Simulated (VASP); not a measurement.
# Al2Ru (I4/mmm) in VASP: a series of runs

Runs on Al2Ru. Level: LDA. Tasks: single point, relaxation of shape and atoms at fixed volume.

All numbers are computed with VASP 6.6.1; they aren't measurements. Logs are shortened: lines on timing, memory, paths and dates and some standing lists are left out, and cuts for length are marked.

## 1. The cell of the first run

The structure is tetragonal, space group I4/mmm (No. 139). Conventional cell: a = 3.122 Å, b = 3.122 Å, c = 8.402 Å, α = 90.00°, β = 90.00°, γ = 90.00°. Within 3.4 Å of Al (site symmetry 4mm) lie 5 Ru at 2.58 to 2.87 Å and 9 Al at 2.66 to 3.12 Å. Within 3.4 Å of Ru (site symmetry 4/mmm) lie 10 Al at 2.58 to 2.87 Å and 4 Ru at 3.12 Å.

## 2. Single point, LDA (13.65 Å³/atom)

File INCAR:

```
  PREC = Accurate
  ENCUT = 520
  EDIFF = 1E-6
  ISMEAR = -1
  SIGMA = 0.15
  LREAL = False
  LASPH = True
  NELM = 60
  ALGO = Fast
  ISIF = 2
  LWAVE = False
  LCHARG = False
  NBANDS = 17
```

File KPOINTS:

```
Automatic mesh
0
Gamma
  18 18 18
```

File POSCAR:

```
Al2Ru
1.0
   -1.5607766418      1.5607766418      4.2011819748
    1.5607766418     -1.5607766418      4.2011819748
    1.5607766418      1.5607766418     -4.2011819748
Al Ru
2 1
Direct
    0.6584355681      0.6584355681      0.0000000000
    0.3415644319      0.3415644319      0.0000000000
    0.0000000000      0.0000000000      0.0000000000
```

Potentials or basis: VASP PAW LDA potentials, release 64 (Al, Ru_pv).

Started as:

```bash
> cat potpaw_LDA.64/Al/POTCAR potpaw_LDA.64/Ru_pv/POTCAR > POTCAR
> mpirun -np 1 vasp_std > vasp.out
```

OUTCAR:

```text
PREC = Accurate
   ENCUT = 520
   EDIFF = 1E-6
   ISMEAR = -1
   LREAL = False
   LASPH = True
   NELM = 60
   ISIF = 2

 ion  position               nearest neighbor table
   1  0.658  0.658  0.000-   3 2.58   3 2.58   3 2.58   3 2.58   2 2.66   2 2.69   2 2.69   2 2.69
                             2 2.69   3 2.87
   2  0.342  0.342  0.000-   3 2.58   3 2.58   3 2.58   3 2.58   1 2.66   1 2.69   1 2.69   1 2.69
                             1 2.69   3 2.87
   3  0.000  0.000  0.000-   1 2.58   2 2.58   1 2.58   2 2.58   1 2.58   2 2.58   2 2.58   1 2.58
                             1 2.87   2 2.87

  LATTYP: Found a body centered tetragonal cell.
 ALAT       =     3.1215532836
 C/A-ratio  =     2.6917253003

  Lattice vectors:

 A1 = (  -1.5607766418,   1.5607766418,   4.2011819748)
 A2 = (   1.5607766418,  -1.5607766418,   4.2011819748)
 A3 = (   1.5607766418,   1.5607766418,  -4.2011819748)

Analysis of symmetry for initial positions (statically):
=====================================================================
 Subroutine PRICEL returns:
 Original cell was already a primitive cell.

 Routine SETGRP: Setting up the symmetry group for a
 body centered tetragonal supercell.

 Subroutine GETGRP returns: Found 16 space group operations
 (whereof 16 operations were pure point group operations)
 out of a pool of 16 trial point group operations.

The static configuration has the point symmetry D_4h.

Analysis of symmetry for dynamics (positions and initial velocities):
=====================================================================
 Subroutine PRICEL returns:
 Original cell was already a primitive cell.

 Routine SETGRP: Setting up the symmetry group for a
 body centered tetragonal supercell.

 Subroutine GETGRP returns: Found 16 space group operations
 (whereof 16 operations were pure point group operations)
 out of a pool of 16 trial point group operations.

The dynamic configuration has the point symmetry D_4h.

 Subroutine INISYM returns: Found 16 space group operations
 (whereof 16 operations are pure point group operations),
 and found     1 'primitive' translations

----------------------------------------------------------------------------------------

                                     Primitive cell

  volume of cell :      40.9367

  direct lattice vectors                    reciprocal lattice vectors
    -1.560776642  1.560776642  4.201181975     0.000000000  0.320353333  0.119014126
     1.560776642 -1.560776642  4.201181975     0.320353333  0.000000000  0.119014126
     1.560776642  1.560776642 -4.201181975     0.320353333  0.320353333  0.000000000

  length of vectors
     4.745732550  4.745732550  4.745732550     0.341746427  0.341746427  0.453048029

  position of ions in fractional coordinates (direct lattice)
     0.658435568  0.658435568  0.000000000
     0.341564432  0.341564432  0.000000000
     0.000000000  0.000000000  0.000000000

  ion indices of the primitive-cell ions
   primitive index   ion index
                 1           1
                 2           2
                 3           3

----------------------------------------------------------------------------------------

 KPOINTS: Automatic mesh

Automatic generation of k-mesh.
 Grid dimensions read from file:
 generate k-points for:   18   18   18

 Generating k-lattice:

  Cartesian coordinates                     Fractional coordinates (reciprocal lattice)
     0.000000000  0.017797407  0.006611896     0.055555556  0.000000000  0.000000000
     0.017797407  0.000000000  0.006611896     0.000000000  0.055555556  0.000000000
     0.017797407  0.017797407  0.000000000     0.000000000  0.000000000  0.055555556

  Length of vectors
     0.018985913  0.018985913  0.025169335

  Shift w.r.t. Gamma in fractional coordinates (k-lattice)
     0.000000000  0.000000000  0.000000000

 Subroutine IBZKPT returns following result:
 ===========================================

 Found    480 irreducible k-points:

 Following reciprocal coordinates:
            Coordinates               Weight
  0.000000  0.000000  0.000000      1.000000
  0.055556 -0.000000  0.000000      8.000000
  0.111111 -0.000000  0.000000      8.000000
  0.166667 -0.000000  0.000000      8.000000
  0.222222 -0.000000  0.000000      8.000000
  0.277778 -0.000000  0.000000      8.000000
[... 16 lines left out ...]
 -0.277778  0.055556 -0.000000     16.000000
 -0.222222  0.055556 -0.000000     16.000000
 [... further k-points ...]
   k-points           NKPTS =    480   k-points in BZ     NKDIM =    480   number of bands    NBANDS=     17
   number of dos      NEDOS =    301   number of ions     NIONS =      3
   total plane-waves  NPLWV =  46656
   dimension x,y,z NGX =    36 NGY =   36 NGZ =   36
   dimension x,y,z NGXF=    72 NGYF=   72 NGZF=   72
   ions per type =               2   1
   NGX,Y,Z   is equivalent  to a cutoff of  12.61, 12.61, 12.61 a.u.
   NGXF,Y,Z  is equivalent  to a cutoff of  25.22, 25.22, 25.22 a.u.
 SYSTEM =  unknown system
   PREC   = accura    normal or accurate (medium, high low for compatibility)
   ISTART =      0    job   : 0-new  1-cont  2-samecut
   ICHARG =      2    charge: 1-file 2-atom 10-const
   ISPIN  =      1    spin polarized calculation?
   LNONCOLLINEAR =      F non collinear calculations
   LSORBIT =      F    spin-orbit coupling
   LASPH  =      T    aspherical Exc in radial PAW
   ENCUT  =  520.0 eV  38.22 Ry    6.18 a.u.   8.82  8.82  8.82*2*pi/ulx,y,z
   NELM   =     60;   NELMIN=  2; NELMDL= -5     # of ELM steps
   EDIFF  = 0.1E-05   stopping-criterion for ELM
   LREAL  =      F    real-space projection
   EDIFFG = 0.1E-04   stopping-criterion for IOM
   NSW    =      0    number of steps for IOM
   IBRION =     -1    ionic relax: 0-MD 1-quasi-New 2-CG
   NFREE  =      0    steps in history (QN), initial steepest desc. (CG)
   ISIF   =      2    stress and relaxation
   ISYM   =      2    0-nonsym 1-usesym 2-fastsym
   POTIM  = 0.5000    time-step for ionic-motion
   TEBEG  =    0.0;   TEEND  =   0.0 temperature during run
   PSTRESS=    0.0 pullay stress
   NELECT =      20.0000    total number of electrons
   NUPDOWN=      -1.0000    fix difference up-down
   EMIN   =  10.00;   EMAX   =-10.00  energy-range for DOS
   EFERMI =   0.00;   METHOD = LEGACY
   ISMEAR =    -1;   SIGMA  =   0.15  broadening in eV -4-tet -1-fermi 0-gaus
   EFERMI_NEDOS =   21; number of points for ismear=-14 and -15
   IALGO  =     68    algorithm
   IMIX   =      4    mixing-type and parameters
     AMIX     =   0.40;   BMIX     =  1.00
     AMIX_MAG =   1.60;   BMIX_MAG =  1.00
  volume/ion in A,a.u.               =      13.65        92.08
  Fermi-wavevector in a.u.,A,eV,Ry     =   1.289379  2.436572 22.619651  1.662497
  Thomas-Fermi vector in A             =   2.421275
   LORBIT       =      0    0 simple, 1 ext, 2 COOP (PROOUT), +10 PAW based schemes
   GGA     = CA    functional components
   LHFCALC =     F    Hartree Fock is set to
   AEXX    =    0.0000 exact exchange contribution
   IVDW    =     0    specifies the selected vdW correction
   LEPSILON=     F    determine dielectric tensor
   LRPA    =     F    only Hartree local field effects (RPA)
 non-spin polarized calculation
 RMM-DIIS sequential band-by-band and
  energy-cutoff  :      520.00
  volume of cell :       40.94
 maximum number of plane-waves:      1118
   NGX = 17   NGY = 17   NGZ = 17

 number of electron      20.0000000 magnetization

 Free energy of the ion-electron system (eV)
  ---------------------------------------------------
  ext. energy  EPLUGINS =         0.00000000
  ---------------------------------------------------
  free energy    TOTEN  =       -21.11438522 eV

  energy without entropy =      -21.07090692  energy(sigma->0) =      -21.09264607

 E-fermi :  10.3855     XC(G=0): -12.1412

 val. band max:       10.3318874517   @ k =  -0.2222   0.2222   0.0556
 cond. band min:      10.3856271331   @ k =  -0.3333   0.2222   0.0556
 fundamental gap:      0.0537396814
 Fermi energy:        10.3855024924

 k-point     1 :       0.0000    0.0000    0.0000
  band No.  band energies     occupation
      1     -31.9370      2.00000
      2     -31.9370      2.00000
      3     -31.8647      2.00000
      4      -0.4488      2.00000
      5       5.0332      2.00000
      6       6.6267      2.00000
[... 9 lines left out ...]
     16      16.7107      0.00000
     17      18.1010      0.00000

 k-point     2 :       0.0556   -0.0000    0.0000
  band No.  band energies     occupation
      1     -31.9412      2.00000
      2     -31.9367      2.00000
      3     -31.8643      2.00000
      4      -0.3907      2.00000
      5       5.0599      2.00000
      6       6.6473      2.00000
[... 9 lines left out ...]
     16      16.9572      0.00000
     17      18.6551      0.00000

 k-point     3 :       0.1111   -0.0000    0.0000
  band No.  band energies     occupation
      1     -31.9530      2.00000
      2     -31.9357      2.00000
      3     -31.8632      2.00000
      4      -0.2174      2.00000
      5       5.1349      2.00000
      6       6.7029      2.00000
[... 9 lines left out ...]
     16      17.4507      0.00000
     17      19.7640      0.00000

 k-point     4 :       0.1667   -0.0000    0.0000
  band No.  band energies     occupation
      1     -31.9712      2.00000
      2     -31.9341      2.00000
      3     -31.8614      2.00000
      4       0.0676      2.00000
      5       5.2416      2.00000
      6       6.7604      2.00000
[... 9 lines left out ...]
     16      18.1153      0.00000
     17      20.9817      0.00000
[... 343 lines left out ...]
      1     -32.0385      2.00000
      2     -31.9322      2.00000
      3     -31.8544      2.00000
      4       1.5019      2.00000
      5       5.3440      2.00000
      6       6.3372      2.00000
[... 9 lines left out ...]
     16      19.7162      0.00000
     17      20.3829      0.00000

 k-point    23 :      -0.2778    0.0556   -0.0000
  band No.  band energies     occupation
      1     -32.0165      2.00000
      2     -31.9341      2.00000
      3     -31.8566      2.00000
      4       0.9369      2.00000
      5       5.5468      2.00000
      6       6.4376      2.00000
[... 9 lines left out ...]
     16      19.1695      0.00000
     17      20.8190      0.00000

 k-point    24 :      -0.2222    0.0556   -0.0000
  band No.  band energies     occupation
      1     -31.9930      2.00000
      2     -31.9362      2.00000
      3     -31.8588      2.00000
      4       0.4603      2.00000
      5       5.5138      2.00000
      6       6.6886      2.00000
[... 9 lines left out ...]
     16      18.6635      0.00000
     17      21.4271      0.00000

 [... further k-points ...]

------------------------ aborting loop because EDIFF is reached ----------------------------------------

  FORCE on cell =-STRESS in cart. coord.  units (eV):
  Direction    XX          YY          ZZ          XY          YZ          ZX
  --------------------------------------------------------------------------------------
  -------------------------------------------------------------------------------------
  Total       -0.7970507     -0.7970507     -0.7930703      0.0000000     -0.0000000      0.0000000
  in kB      -31.1948952    -31.1948952    -31.0391091      0.0000000     -0.0000000      0.0000000
  external PRESSURE =     -31.1429665 kB  Pullay stress =       0.0000000 kB

 VOLUME and BASIS-vectors are now :
 -----------------------------------------------------------------------------
  energy-cutoff  :      520.00
  volume of cell :       40.94
      direct lattice vectors                 reciprocal lattice vectors
    -1.560776642  1.560776642  4.201181975     0.000000000  0.320353333  0.119014126
     1.560776642 -1.560776642  4.201181975     0.320353333  0.000000000  0.119014126
     1.560776642  1.560776642 -4.201181975     0.320353333  0.320353333  0.000000000

 POSITION                                       TOTAL-FORCE (eV/Angst)
 -----------------------------------------------------------------------------------
      0.00000      0.00000      5.53242        -0.000000     -0.000000      0.016837
      0.00000      0.00000      2.86995         0.000000      0.000000     -0.016837
      0.00000      0.00000      0.00000        -0.000000     -0.000000     -0.000000
 -----------------------------------------------------------------------------------
    total drift:                                0.000000     -0.000000     -0.000000

  FREE ENERGIE OF THE ION-ELECTRON SYSTEM (eV)
  ---------------------------------------------------
  free  energy   TOTEN  =       -21.1143852167 eV

  energy  without entropy=      -21.0709069207  energy(sigma->0) =      -21.09264607
```

It took 5.9 min on 1 thread of AMD EPYC 9R45 (Zen 5), shared host; peak memory 0.4 GiB.

What came out:

```
Free energy            : -21.1144 eV
Pressure               : -3.1 GPa
Largest force          : 0.017 eV/Å
Band gap on the k mesh : zero (bands 10 and 11 overlap by 0.20 eV)
```

Forces on the atoms (eV/Å):
```
Al   0.000  0.000  0.017
Al   0.000  0.000 -0.017
Ru   0.000  0.000  0.000
```

Levels at points of the mesh, in eV from the Fermi level:
| k point | band 8 | band 9 | band 10 | band 11 | band 12 | band 13 |
| --- | --- | --- | --- | --- | --- | --- |
| (0.00, 0.00, 0.00) | -1.92 | -1.83 | -0.88 | 2.54 | 4.83 | 6.12 |
| (0.50, 0.00, 0.00) | -2.63 | -2.49 | -1.34 | 0.66 | 3.18 | 5.24 |
| (0.50, 0.50, 0.00) | -3.01 | -1.21 | -0.25 | 0.35 | 1.91 | 2.18 |
| (0.50, 0.50, 0.50) | -1.47 | -1.47 | -0.85 | 3.18 | 3.18 | 6.50 |

Caveat: the cell stands under tension.

## 3. Relaxation of shape and atoms at fixed volume, LDA (13.11 Å³/atom)

This run uses another cell than the first one, of 13.11 Å³/atom.

File INCAR:

```
SYSTEM = Al2Ru
ALGO     = Fast           ! electronic algorithm
EDIFF    = 1E-7           ! SCF threshold, eV
EDIFFG   = -0.001         ! ionic threshold
ENCUT    = 600            ! plane-wave cutoff, eV
IBRION   = 2              ! ionic algorithm
ISIF     = 4              ! what is computed and relaxed
ISMEAR   = -1             ! smearing method
LASPH    = .True.         ! aspherical terms in the spheres
LCHARG   = .False.        ! write CHGCAR
LREAL    = .False.        ! projectors in reciprocal space
LWAVE    = .False.        ! write WAVECAR
NELM     = 60             ! most SCF steps
NSW      = 80             ! ionic steps
PREC     = Accurate       ! precision mode
SIGMA    = 0.15           ! smearing width, eV
```

File KPOINTS:

```
k-points
0
Gamma
  18 18 18
  0 0 0
```

File POSCAR:

```
Al2Ru
1.0
   -1.5405762813      1.5405762813      4.1429767571
    1.5405762813     -1.5405762813      4.1429767571
    1.5405762813      1.5405762813     -4.1429767571
Al Ru
2 1
Direct
    0.6589200173      0.6589200173      0.0000000000
    0.3410799827      0.3410799827      0.0000000000
    0.0000000000      0.0000000000      0.0000000000
```

Potentials or basis: VASP PAW LDA potentials, release 64 (Al, Ru_pv).

Started as:

```bash
> cat potpaw_LDA.64/Al/POTCAR potpaw_LDA.64/Ru_pv/POTCAR > POTCAR
> mpirun -np 1 vasp_std > vasp.out
```

Wall time 26 min (1 thread of AMD EPYC 9R45 (Zen 5), shared host); peak memory 0.44 GiB.

The run converged. Its results:

```
Free energy               : -21.1092 eV
Energy gained by relaxing : 0.1 meV/atom
Ionic steps               : 9
Pressure after relaxing   : 4.4 GPa
Band gap on the k mesh    : zero (bands 10 and 11 overlap by 0.19 eV)
```

The path:
```tsv
step	energy change (eV)	largest force (eV/Å)	pressure (GPa)	volume (Å³)
1	0.0000	0.0929	4.52	39.33
2	-0.0003	0.0117	4.37	39.33
3	-0.0004	0.0069	4.37	39.33
4	-0.0004	0.0017	4.39	39.33
5	-0.0004	0.0016	4.39	39.33
6	-0.0004	0.0011	4.37	39.33
7	-0.0004	0.0000	4.36	39.33
8	-0.0004	0.0025	4.36	39.33
9	-0.0004	0.0009	4.37	39.33
```

Final structure:
```
Al Ru
1.0
    -1.54110    1.54110    4.14016
     1.54110   -1.54110    4.14016
     1.54110    1.54110   -4.14016
Al Ru
2 1
Direct
  0.65950 0.65950 0.00000
  0.34050 0.34050 0.00000
  0.00000 0.00000 0.00000
```

Levels at points of the mesh, in eV from the Fermi level:
| k point | band 8 | band 9 | band 10 | band 11 | band 12 | band 13 |
| --- | --- | --- | --- | --- | --- | --- |
| (0.00, 0.00, 0.00) | -2.02 | -1.82 | -0.90 | 2.71 | 4.71 | 6.31 |
| (0.50, 0.00, 0.00) | -2.70 | -2.60 | -1.42 | 0.72 | 3.38 | 5.33 |
| (0.50, 0.50, 0.00) | -3.17 | -1.21 | -0.24 | 0.40 | 2.05 | 2.22 |
| (0.50, 0.50, 0.50) | -1.54 | -1.54 | -0.87 | 3.25 | 3.25 | 6.49 |

The gap in the log of VASP goes by the Fermi energy; the results here count the filled bands.